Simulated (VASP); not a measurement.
# Mg3CO3 in VASP: a series of runs, part 2 of 2

VASP 6.6.1. The steps go on from the part before.

## Step 4: Single point, PBE, collinear spin

INCAR reads:

```
PREC = Accurate ; ENCUT = 520
EDIFF = 1E-6 ; ISMEAR = 0
SIGMA = 0.05 ; LREAL = False
LASPH = True ; NELM = 150
ALGO = Normal ; ISIF = 2
LWAVE = False ; LCHARG = True
ISPIN = 2 ; MAGMOM = 0 0 0 0 0 0 2
LORBIT = 11 ; LDIPOL = True
IDIPOL = 3 ; DIPOL = 0.5 0.5 0.336
GGA = PE ; LELF = True
LVHAR = True ; LVACPOTAV = True
NBANDS = 27
```

KPOINTS reads:

```
regular mesh
0
Gamma
  9 9 1
```

POSCAR reads:

```
Mg3CO3
1.0
    3.0085896345      0.0000000000      0.0000000000
   -1.5042948172      2.6055150530      0.0000000000
    0.0000000000      0.0000000000     23.0789991983
O Mg C
3 3 1
Direct
    0.3333333333      0.6666666667      0.1733177408
    0.0000000000      0.0000000000      0.2797566348
    0.6666666667      0.3333333333      0.3878522578
    0.6666666667      0.3333333333      0.2265371878
    0.3333333333      0.6666666667      0.3281901435
    0.0000000000      0.0000000000      0.4367173425
    0.8888888889     -0.8888888889      0.5220763299
```

Potentials or basis: VASP PAW PBE potentials, release 64 (O, Mg, C).

Started as:

```sh
cat potpaw_PBE.64/O/POTCAR potpaw_PBE.64/Mg/POTCAR potpaw_PBE.64/C/POTCAR > POTCAR
mpirun -np 1 vasp_std > vasp.out
```

OUTCAR:

```text
PREC = Accurate
   ENCUT = 520
   EDIFF = 1E-6
   ISMEAR = 0
   LREAL = False
   LASPH = True
   NELM = 150
   ISIF = 2
   ISPIN = 2
   LORBIT = 11
   GGA = PE

 ion  position               nearest neighbor table
   1  0.333  0.667  0.173-   4 2.13   4 2.13   4 2.13
   2  0.000  0.000  0.280-   5 2.07   5 2.07   5 2.07   4 2.13   4 2.13   4 2.13
   3  0.667  0.333  0.388-   6 2.07   6 2.07   6 2.07   5 2.22   5 2.22   5 2.22
   4  0.667  0.333  0.227-   1 2.13   2 2.13   1 2.13   2 2.13   2 2.13   1 2.13   5 2.92   5 2.92
                             5 2.92
   5  0.333  0.667  0.328-   2 2.07   2 2.07   2 2.07   3 2.22   3 2.22   3 2.22   4 2.92   4 2.92
                             4 2.92   6 3.05   6 3.05   6 3.05
   6  0.000  0.000  0.437-   7 2.05   3 2.07   3 2.07   3 2.07   5 3.05   5 3.05   5 3.05
   7  0.889  0.111  0.522-   6 2.05

  LATTYP: Found a hexagonal cell.
 ALAT       =     3.0085896345
 C/A-ratio  =     7.6710359345

  Lattice vectors:

 A1 = (   3.0085896345,   0.0000000000,   0.0000000000)
 A2 = (  -1.5042948172,   2.6055150530,   0.0000000000)
 A3 = (   0.0000000000,   0.0000000000,  23.0789991983)

Analysis of symmetry for initial positions (statically):
=====================================================================
 Subroutine PRICEL returns:
 Original cell was already a primitive cell.

 Routine SETGRP: Setting up the symmetry group for a
 hexagonal supercell.

 Subroutine GETGRP returns: Found  2 space group operations
 (whereof  2 operations were pure point group operations)
 out of a pool of 24 trial point group operations.

The static configuration has the point symmetry C_1h.

Analysis of symmetry for dynamics (positions and initial velocities):
=====================================================================
 Subroutine PRICEL returns:
 Original cell was already a primitive cell.

 Routine SETGRP: Setting up the symmetry group for a
 hexagonal supercell.

 Subroutine GETGRP returns: Found  2 space group operations
 (whereof  2 operations were pure point group operations)
[... 882 lines left out ...]
 [... further k-points ...]

 spin component 2

 k-point     1 :       0.0000    0.0000    0.0000
  band No.  band energies     occupation
      1     -22.9552      1.00000
      2     -22.0944      1.00000
      3     -19.2329      1.00000
      4     -12.9475      1.00000
      5      -9.6790      1.00000
      6      -7.6402      1.00000
[... 685 lines left out ...]
     25       8.1806      0.00000
     26       8.2987      0.00000

 [... further k-points ...]

 [bands above 26 left out]

------------------------ aborting loop because EDIFF is reached ----------------------------------------

  FORCE on cell =-STRESS in cart. coord.  units (eV):
  Direction    XX          YY          ZZ          XY          YZ          ZX
  --------------------------------------------------------------------------------------
  -------------------------------------------------------------------------------------
  Total       -1.1301373     -1.5125805      0.9161239     -0.3312055      0.5186997     -0.8984011
  in kB      -10.0084835    -13.3953964      8.1131832     -2.9331526      4.5935993     -7.9562307
  external PRESSURE =      -5.0968989 kB  Pullay stress =       0.0000000 kB

 VOLUME and BASIS-vectors are now :
 -----------------------------------------------------------------------------
  energy-cutoff  :      520.00
  volume of cell :      180.91
      direct lattice vectors                 reciprocal lattice vectors
     3.008589634  0.000000000  0.000000000     0.332381654  0.191900638  0.000000000
    -1.504294817  2.605515053  0.000000000     0.000000000  0.383801275  0.000000000
     0.000000000  0.000000000 23.078999198     0.000000000  0.000000000  0.043329435

 POSITION                                       TOTAL-FORCE (eV/Angst)
 -----------------------------------------------------------------------------------
     -0.00000      1.73701      4.00000         0.010414     -0.006012      1.428893
      0.00000      0.00000      6.45650        -0.000940      0.000542      1.194956
      1.50429      0.86851      8.95124        -0.043827      0.025303      0.044125
      1.50429      0.86851      5.22825        -0.010687      0.006170     -2.694263
     -0.00000      1.73701      7.57430         0.000764     -0.000441      0.223183
      0.00000      0.00000     10.07900         0.517885     -0.299001     -0.927514
      2.50716      0.28950     12.04900        -0.473610      0.273439      0.730621
 -----------------------------------------------------------------------------------
    total drift:                                0.000386     -0.000223      0.010620

  FREE ENERGIE OF THE ION-ELECTRON SYSTEM (eV)
  ---------------------------------------------------
  free  energy   TOTEN  =       -34.4112469852 eV

  energy  without entropy=      -34.4087777604  energy(sigma->0) =      -34.41001237

 vacuum level on the upper side and lower side of the slab         3.417         6.484

 total charge

# of ion       s       p       d       tot
------------------------------------------
    1        1.593   3.228   0.000   4.821
    2        1.546   3.557   0.000   5.103
    3        1.548   3.523   0.000   5.070
    4        0.150   0.166   0.069   0.385
    5        0.148   0.171   0.074   0.393
    6        0.180   0.182   0.066   0.428
    7        1.016   1.020   0.000   2.036
--------------------------------------------------
tot          6.181  11.847   0.208  18.236

 magnetization (x)

# of ion       s       p       d       tot
------------------------------------------
    1       -0.000  -0.017   0.000  -0.017
    2       -0.000   0.000   0.000   0.000
    3       -0.001   0.014   0.000   0.013
    4        0.000  -0.000  -0.000   0.000
    5       -0.000   0.000   0.000   0.000
    6        0.014   0.018   0.006   0.039
    7        0.039   0.459   0.000   0.499
--------------------------------------------------
tot          0.053   0.475   0.006   0.534
```

OSZICAR:

```text
N       E                     dE             d eps       ncg     rms          rms(c)
DAV:   1     0.184586317482E+03    0.18459E+03   -0.11321E+04  2700   0.829E+02
DAV:   2    -0.167071499287E+02   -0.20129E+03   -0.19005E+03  3689   0.202E+02
[... 13 lines left out ...]
DAV: 132    -0.344112738377E+02    0.85955E-04   -0.23248E-05  2847   0.248E-02    0.110E-01
DAV: 133    -0.344112532512E+02    0.20587E-04   -0.12574E-06  2827   0.503E-03    0.114E-01
DAV: 134    -0.344112545791E+02   -0.13280E-05   -0.37609E-08  2155   0.113E-03    0.114E-01
DAV: 135    -0.344112320239E+02    0.22555E-04   -0.96203E-07  2536   0.354E-03    0.119E-01
DAV: 136    -0.344112470079E+02   -0.14984E-04   -0.31873E-07  2002   0.220E-03    0.116E-01
DAV: 137    -0.344112469852E+02    0.22728E-07   -0.26558E-08  2149   0.676E-04
   1 F= -.34411247E+02 E0= -.34410012E+02  d E =-.246922E-02  mag=     0.9809
```

stdout:

```text
POSCAR found type information on POSCAR O MgC
 POSCAR found :  3 types and       7 ions
 scaLAPACK will be used
 LDA part: xc-table for (Slater+PW92), standard interpolation
 POSCAR, INCAR and KPOINTS ok, starting setup
 FFT: planning ... GRIDC
 FFT: planning ... GRID_SOFT
 FFT: planning ... GRID
 WAVECAR not read
 entering main loop
 -----------------------------------------------------------------------------
|                                                                             |
|           W    W    AA    RRRRR   N    N  II  N    N   GGGG   !!!           |
|           W    W   A  A   R    R  NN   N  II  NN   N  G    G  !!!           |
|           W    W  A    A  R    R  N N  N  II  N N  N  G       !!!           |
|           W WW W  AAAAAA  RRRRR   N  N N  II  N  N N  G  GGG   !            |
|           WW  WW  A    A  R   R   N   NN  II  N   NN  G    G                |
|           W    W  A    A  R    R  N    N  II  N    N   GGGG   !!!           |
|                                                                             |
|     Did not find any points to average over, which means that no vacuum     |
|     field-free region was found. Please increase the size of  your cell     |
|     in the dimension of the dipole correction to obtain accurate            |
|     workfunction values.                                                    |
|                                                                             |
 -----------------------------------------------------------------------------
```

Wall time 21 min (1 thread of AMD EPYC 9R45 (Zen 5), shared host); peak memory 0.48 GiB.

What came out:

```yaml
Free_energy: -34.4112 eV
Largest_force: 2.694 eV/Å
Net_moment: 0.99 μB per cell
Site_moments: O -0.02, +0.00, +0.01; Mg +0.00, +0.04 (each value once); C +0.50 μB
Valence_electrons_inside_the_program's_atomic_spheres: O 4.82, 5.10, 5.07; Mg 0.39, 0.43 (each value once); C 2.04
```

Forces on the atoms (eV/Å):
```
O    0.010 -0.006  1.429
O   -0.001  0.001  1.195
O   -0.044  0.025  0.044
Mg  -0.011  0.006 -2.694
Mg   0.001  0.000  0.223
Mg   0.518 -0.299 -0.928
C   -0.474  0.273  0.731
```

Levels at points of the mesh, in eV from the Fermi level:
Spin up:
```csv
k point,band 12,band 13,band 14,band 15,band 16,band 17
"(0.00, 0.00, 0.00)",-0.73,-0.09,0.85,2.14,2.32,2.36
```
Spin down:
| k point | band 11 | band 12 | band 13 | band 14 | band 15 | band 16 | band 17 | band 18 |
| --- | --- | --- | --- | --- | --- | --- | --- | --- |
| (0.00, 0.00, 0.00) | -1.08 | -0.57 | -0.19 | 0.79 | 2.54 | 3.18 | 3.18 | 4.50 |

## Step 5: Single point, PBE, collinear spin

INCAR reads:

```
SYSTEM = Mg3CO3
ALGO = Normal ; DIPOL = 0.5 0.5 0.341
EDIFF = 1E-6 ; ENCUT = 520
GGA = PE ; IDIPOL = 3
ISIF = 2 ; ISMEAR = 0
ISPIN = 2 ; LASPH = .TRUE.
LCHARG = .FALSE. ; LDIPOL = .TRUE.
LORBIT = 11 ; LREAL = .FALSE.
LWAVE = .FALSE. ; MAGMOM = 0 0 0 0 0 0 2
NBANDS = 27 ; NELM = 150
PREC = Accurate ; SIGMA = 0.05
```

KPOINTS reads:

```
k-points
0
G
  9 9 1
  0 0 0
```

POSCAR: that of step 4 with these lines changed.

```diff
@@ -14,2 +14,2 @@
     0.0000000000      0.0000000000      0.4367173425
-    0.8888888889     -0.8888888889      0.5220763299
+    0.8888888889     -0.8888888889      0.5550067006
```

Started as:

```sh
cat potpaw_PBE.64/O/POTCAR potpaw_PBE.64/Mg/POTCAR potpaw_PBE.64/C/POTCAR > POTCAR
mpirun -np 1 vasp_std > vasp.out
```

It took 9.7 min on 1 thread of AMD EPYC 9R45 (Zen 5), shared host; peak memory 0.48 GiB.

The run converged. Its results:

| Property | Result |
| --- | --- |
| Free energy | -33.7411 eV |
| Largest force | 3.005 eV/Å |
| Net moment | 0.76 μB per cell |
| Site moments | O -0.00, -0.01 (each value once); Mg +0.00, -0.00 (each value once); C +0.40 μB |
| Valence electrons inside the program's atomic spheres | O 4.81, 5.10, 5.07; Mg 0.39, 0.37 (each value once); C 1.95 |

Forces on the atoms (eV/Å):
```
O    0.000  0.000  1.582
O    0.000  0.000  1.535
O   -0.012  0.007  0.314
Mg   0.000  0.000 -3.005
Mg   0.000  0.000 -0.126
Mg  -0.014  0.008  1.061
C    0.025 -0.015 -1.361
```

Levels at points of the mesh, in eV from the Fermi level:
Spin up:
```
           k point  band 11  band 12  band 13  band 14  band 15  band 16  band 17  band 18  band 19  band 20
(0.00, 0.00, 0.00)    -2.56    -0.78     0.41     0.41     0.59     2.43     2.43     3.46     4.62     6.17
```
Spin down:
```tsv
k point	band 10	band 11	band 12	band 13	band 14	band 15	band 16	band 17	band 18	band 19
(0.00, 0.00, 0.00)	-2.86	-1.97	-0.71	0.41	0.41	1.24	3.09	3.10	3.57	4.66
```

Caveat: a moment this small can come from the mesh or the smearing.

## Step 6: Summary

```tsv
cell	gap on the mesh (eV)	moment (μB)	largest force (eV/Å)
as given, atomic positions A	none	0.77	3.02
as given, atomic positions B	none	1.13	2.51
as given, atomic positions C	none	0.99	2.69
as given, atomic positions D	none	0.76	3.01
```

Alike in all rows: task single point; level PBE; potentials or basis VASP PAW PBE potentials, release 64 (O, Mg, C); spin collinear; k mesh 9 × 9 × 1; cutoff (eV) 520; smearing gaussian 0.05 eV.

Caveats: a moment this small can come from the mesh or the smearing (at least some runs).

Total energies depend on the potentials used, so only differences within one code and one set of settings carry meaning.
